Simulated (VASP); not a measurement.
Mg, 1 atom in the cell. It takes space group I4/mmm (No. 139, tetragonal). Conventional cell: a = 3.174 Å, b = 3.174 Å, c = 4.444 Å, α = 90.00°, β = 90.00°, γ = 90.00°. Within 4.2 Å of Mg (site symmetry 4/mmm) lie 12 Mg at 3.16 to 3.17 Å.  This cell differs from its parent crystal: zz strain of -1 %.

```yaml
Program: VASP 6.6.1
Task: electric field gradients
Functional: LDA
Potentials_or_basis: VASP PAW LDA potentials, release 64 (Mg)
Cutoff: 520 eV
k_mesh: 16 × 16 × 16
Occupations: fermi-dirac, width 0.03 eV
Spin: no spin polarisation
Dipole_correction: no
Further_INCAR_settings: ALGO = Normal; EDIFF = 1e-08; NBANDS = 7
```

Potentials or basis: VASP PAW LDA potentials, release 64 (Mg).

Launch:

```console
$ cat potpaw_LDA.64/Mg/POTCAR > POTCAR
$ mpirun -np 1 vasp_std > vasp.out
```

Hardware: 1 thread of Intel(R) Xeon(R) Platinum 8259CL CPU @ 2.50GHz (Skylake/Cascade Lake) (shared host).

How long does it take, and how much memory?

It took 24 s on 1 thread of Intel(R) Xeon(R) Platinum 8259CL CPU @ 2.50GHz (Skylake/Cascade Lake), on a shared host, peak memory 0.17 GiB. Counts: scf iterations 10, k points 349.
